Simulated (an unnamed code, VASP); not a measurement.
# One calculation of K, two programs

Contents of INCAR:

```
ALGO = Normal ; EDIFF = 1E-7
ENCUT = 520 ; GGA = PS
ISIF = 2 ; ISMEAR = -1
LASPH = T ; LCHARG = F
LREAL = F ; LWAVE = F
NBANDS = 16 ; NELM = 80
PREC = Accurate ; SIGMA = 0.1
```

File KPOINTS:

```
k-points
0
Gamma
  9 9 5
```

Contents of POSCAR:

```
K
1.0
    4.5920270075      0.0000000000      0.0000000000
   -2.2960135037      3.9768120434      0.0000000000
    0.0000000000      0.0000000000      7.4987801032
K
2
Direct
    0.3333333333      0.6666666667      0.2500000000
    0.6666666667      0.3333333333      0.7500000000
```

Input for the unnamed code:

```yaml
crystal:
  lattice:
    - [4.5920270075, 0.0, 0.0]
    - [-2.2960135037, 3.9768120434, 0.0]
    - [0.0, 0.0, 7.4987801032]
  atoms:
    - { symbol: K, position: [0.3333333333, 0.6666666667, 0.25] }
    - { symbol: K, position: [0.6666666667, 0.3333333333, 0.75] }
hamiltonian:
  xc: pbesol
  pseudopotentials:
    kind: paw
    paw:
      K: "pseudopotentials/K.paw"
basis:
  ecutwfc: 420
  fft_grid_basis: typed
kpoints:
  mp_grid: { grid: [9, 9, 5], shift: [0, 0, 0] }
magnetization:
  spin_polarized: false
scf:
  occupations: { method: fermi_dirac, width: 0.1 }
  lower_state_search: "off"
output:
  stress: true
```

Alike in both runs: task single point; functional PBEsol; k mesh 9 × 9 × 5; occupations fermi-dirac, width 0.1 eV; no spin polarisation.

```csv
,VASP,unnamed code
version,VASP 6.6.1,unnamed code
potentials or method,"VASP PAW PBE potentials, release 64 (K_sv)","plane waves (420 eV) with PAW, scalar-relativistic"
plane-wave cutoff (eV),520,420
valence electrons in the cell,18,18
```

|  | VASP | unnamed code | unnamed code less VASP |
| --- | --- | --- | --- |
| pressure (GPa) | 0.1 | 0.2 | +0.01 |

VASP's potentials were made for PBE, not for PBEsol, and the unnamed code warns of the same on its side.

Cost of the runs:

- unnamed code: 1.6 s of wall time on 2 threads of an Arm Neoverse V1.

Each run was timed once on a shared host, so it is rough. A time includes anything else that the run computed. The unnamed code was a development build.
